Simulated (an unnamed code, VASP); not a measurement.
# One calculation of Zn36H2CO38, two programs

```
Zn O C H
1.0
     9.75000    0.00000    0.00000
     0.00000   10.41400    0.00000
     0.00000    0.00000   22.06736
Zn O C H
36 38 1 2
Cartesian
  1.6250 0.0000 2.5000
  0.0000 2.6035 3.4382
  -0.0124 0.0188 5.3513
  1.6201 2.6535 6.2285
  1.5526 0.0309 8.1743
  0.0035 2.8257 8.8035
  1.6250 5.2070 2.5000
  0.0000 7.8105 3.4382
  -0.0055 5.2500 5.3504
  1.6471 7.8420 6.2650
  1.6042 5.2713 8.2306
  0.0147 8.0148 8.8480
  4.8750 0.0000 2.5000
  3.2500 2.6035 3.4382
  3.2500 0.0405 5.3295
  4.8806 2.6527 6.2278
  4.9488 0.0287 8.1714
  3.2513 2.8870 8.7712
  4.8750 5.2070 2.5000
  3.2500 7.8105 3.4382
  3.2503 5.2390 5.3481
  4.8551 7.8416 6.2618
  4.8975 5.2721 8.2293
  3.2507 7.7023 9.2202
  8.1250 0.0000 2.5000
  6.5000 2.6035 3.4382
  6.5142 0.0191 5.3509
  8.1257 2.6487 6.2395
  8.1261 0.0186 8.2972
  6.4972 2.8224 8.8033
  8.1250 5.2070 2.5000
  6.5000 7.8105 3.4382
  6.5062 5.2492 5.3504
  8.1250 7.8460 6.2587
  8.1244 5.2461 8.2697
  6.4819 8.0157 8.8520
  1.6250 1.9630 2.5000
  0.0000 4.5665 3.4382
  -0.0010 1.9941 5.3667
  1.6223 4.6260 6.2756
  1.6419 2.0033 8.1835
  0.0061 4.6578 9.1092
  1.6250 7.1700 2.5000
  0.0000 9.7735 3.4382
  0.0057 7.2245 5.3745
  1.6362 9.8330 6.2767
  1.6468 7.2556 8.1788
  0.0145 9.8615 9.1483
  4.8750 1.9630 2.5000
  3.2500 4.5665 3.4382
  3.2500 2.0090 5.3666
  4.8782 4.6249 6.2743
  4.8587 2.0014 8.1822
  3.2510 4.7139 9.0929
  4.8750 7.1700 2.5000
  3.2500 9.7735 3.4382
  3.2498 7.2097 5.3524
  4.8650 9.8328 6.2738
  4.8568 7.2542 8.1712
  3.2508 9.8184 9.0754
  8.1250 1.9630 2.5000
  6.5000 4.5665 3.4382
  6.5024 1.9943 5.3667
  8.1256 4.6265 6.2873
  8.1263 2.0018 8.1820
  6.4940 4.6545 9.1083
  8.1250 7.1700 2.5000
  6.5000 9.7735 3.4382
  6.4966 7.2235 5.3722
  8.1258 9.8289 6.3101
  8.1238 7.2305 8.2081
  6.4873 9.8632 9.1470
  3.3171 7.7918 11.1144
  3.3878 6.7675 13.1088
  3.3408 6.7266 11.8917
  3.3155 5.7494 11.3459
  3.2579 9.9981 10.0337
```

Alike in both runs: task single point; functional PBE; k mesh 1 × 1 × 1; occupations gaussian, width 0.03 eV; no spin polarisation.

|  | VASP | unnamed code |
| --- | --- | --- |
| version | VASP 6.6.1 | unnamed code |
| potentials or method | VASP PAW PBE potentials, release 64 (Zn, O, C, H) | scalar-relativistic, plane waves, PAW |
| plane-wave cutoff (eV) | 520 | 420 |
| valence electrons in the cell | 666 | 666 |

|  | VASP | unnamed code | unnamed code less VASP |
| --- | --- | --- | --- |
| rms of the force components (eV/Å) | 0.331 | 0.336 | +0.0050 |

Noted on VASP's run: the standard files for N, O and F lose accuracy on very short bonds.

Cost of the runs:

- unnamed code: 8.2 s of wall time on 8 threads of an Intel Xeon 6975P-C (Granite Rapids), started by `dft run input.yaml --threads 8 --pin off --max-ram 15360MiB --backend cpu --events-out ev --progress --plain --runs-dir out`.

Each time is that of a single run on a host shared with other jobs, which can slow it. A time includes anything else that the run computed. The unnamed code was a development build. These times show the scale of the cost.
